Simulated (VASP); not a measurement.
Set up this calculation in VASP 6.6.1, as the native input.

```
Task                   : single point
Functional             : PBE
Dispersion             : D3(BJ)
Potentials or basis    : VASP PAW PBE potentials, release 64 (Ga_d, N)
Cutoff                 : 600 eV
k mesh                 : 6 × 6 × 4
Occupations            : gaussian, width 0.1 eV
Spin                   : no spin polarisation
Dipole correction      : no
Further INCAR settings : ALGO = Normal; EDIFF = 1e-06; NBANDS = 26
```

The structure of GaN lies in POSCAR:

```
GaN
1.0
    3.1889304000      0.0000000000      0.0000000000
   -1.5944652000      2.7616947400      0.0000000000
    0.0000000000      0.0000000000      5.1923572500
Ga N
2 2
Direct
    0.6666666700      0.3333333300      0.4990837100
    0.3333333300      0.6666666700      0.9990837100
    0.6666666700      0.3333333300      0.8759162900
    0.3333333300      0.6666666700      0.3759162900
```

These files were run (other wordings do the same):

INCAR

```
SYSTEM = GaN
PREC = Accurate
ENCUT = 600
EDIFF = 1E-6
ISMEAR = 0
SIGMA = 0.1
LREAL = .False.
LASPH = .True.
NELM = 120
ALGO = Normal
ISIF = 2
LWAVE = .False.
LCHARG = .False.
GGA = PE
IVDW = 12
NBANDS = 26
GGA_COMPAT = .False.
```

KPOINTS

```
regular mesh
0
Gamma
  6 6 4
  0 0 0
```

Potentials or basis: VASP PAW PBE potentials, release 64 (Ga_d, N).

Run with:

```sh
$ cat potpaw_PBE.64/Ga_d/POTCAR potpaw_PBE.64/N/POTCAR > POTCAR
$ mpirun -np 1 vasp_std > vasp.out
```

It gave:

The pressure is 1.4 GPa, the largest force is 0.007 eV/Å and the band gap on the k mesh is 1.91 eV. The dispersion energy per atom is -0.254 eV.

Run time: 78 s on 1 thread of Intel Xeon 8259CL, on a shared host, peak memory 0.16 GiB.
